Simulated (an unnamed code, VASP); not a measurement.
## Two plane-wave programs on Ge

```
CELL_PARAMETERS angstrom
4.02269 0.00000 0.00000
-2.01134 3.48375 0.00000
0.00000 0.00000 18.86852
ATOMIC_POSITIONS crystal
Ge 0.33333 0.66667 0.27476
Ge 0.66667 0.33333 0.23849
Ge 0.22222 0.44444 0.53626
Ge 0.55556 0.11111 0.50000
```

Alike in both runs: task single point; functional PBE; dispersion D3(BJ); k mesh 9 × 9 × 1; occupations gaussian, width 0.1 eV; no spin polarisation.

|  | VASP | unnamed code |
| --- | --- | --- |
| version | VASP 6.6.1 | unnamed code |
| potentials or method | VASP PAW PBE potentials, release 64 (Ge_d) | scalar-relativistic, plane waves, PAW |
| plane-wave cutoff (eV) | 520 | 420 |
| valence electrons in the cell | 56 | 56 |

```tsv
	VASP	unnamed code	unnamed code less VASP
gap on the k mesh at the Fermi level (eV)	0.29	0.29	0.000
least direct gap on the mesh (eV)	0.29	0.29	0.000
rms of the force components (eV/Å)	0.046	0.046	+0.0002
```

Atom by atom the forces differ by 0.001 eV/Å (rms over components).

Cost of the runs:

|  | VASP | unnamed code |
| --- | --- | --- |
| wall time | not given | 10 s |
| run on | 1 core | 1 thread |
| processor | Intel Xeon 6975P-C (Granite Rapids) | Intel Xeon 6975P-C (Granite Rapids) |
| launch command | `mpirun -np 1 vasp_std > vasp.out` | `dft run input.yaml --threads 1 --pin off --max-ram 3072MiB --backend cpu --events-out ev --progress --plain --runs-dir out` |

Each run was timed once on a host shared with other jobs, which can slow it. A run may also have computed things that aren't shown. The unnamed code was a development build.
